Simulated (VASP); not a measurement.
InAs, a slab with vacuum:

```xyz
2
Lattice="4.3156 0.0000 0.0000 -2.1578 3.7374 0.0000 0.0000 0.0000 24.6000" Properties=species:S:1:pos:R:3 pbc="T T T"
In    0.0000    2.4916    7.8977
As    2.1578    1.2458    8.5023
```

Program: VASP 6.6.1. Alike in all runs: task single point; no spin polarisation; cell as given; k mesh 12 × 12 × 1.

Problem. Order these runs on this cell by their band gap on the k mesh, lowest first.
A. level r2SCAN; potentials or basis VASP PAW PBE potentials, release 64 (In_d, As); cutoff (eV) 440; smearing gaussian 0.01 eV
B. level LDA; potentials or basis VASP PAW LDA potentials, release 64 (In_d, As); cutoff (eV) 400; smearing gaussian 0.01 eV
C. level PBE; potentials or basis VASP PAW PBE potentials, release 64 (In_d, As); cutoff (eV) 400; smearing fermi-dirac 0.02 eV

Solution. B (0.64 eV), C (0.80 eV), A (1.20 eV).

Caveats: spin-orbit coupling is left out, which moves the levels of the heavy elements; semilocal functionals underestimate gaps, and a narrow one can read as zero (at least some runs).

A k mesh can miss the band edges.

Timing: 3 timed runs behind this (inputs of 2 atoms) took 1.9 to 5.1 min of wall time each, on one MPI rank of Intel Xeon (Emerald Rapids) or Intel Xeon 8481C. The hosts were shared with other jobs.
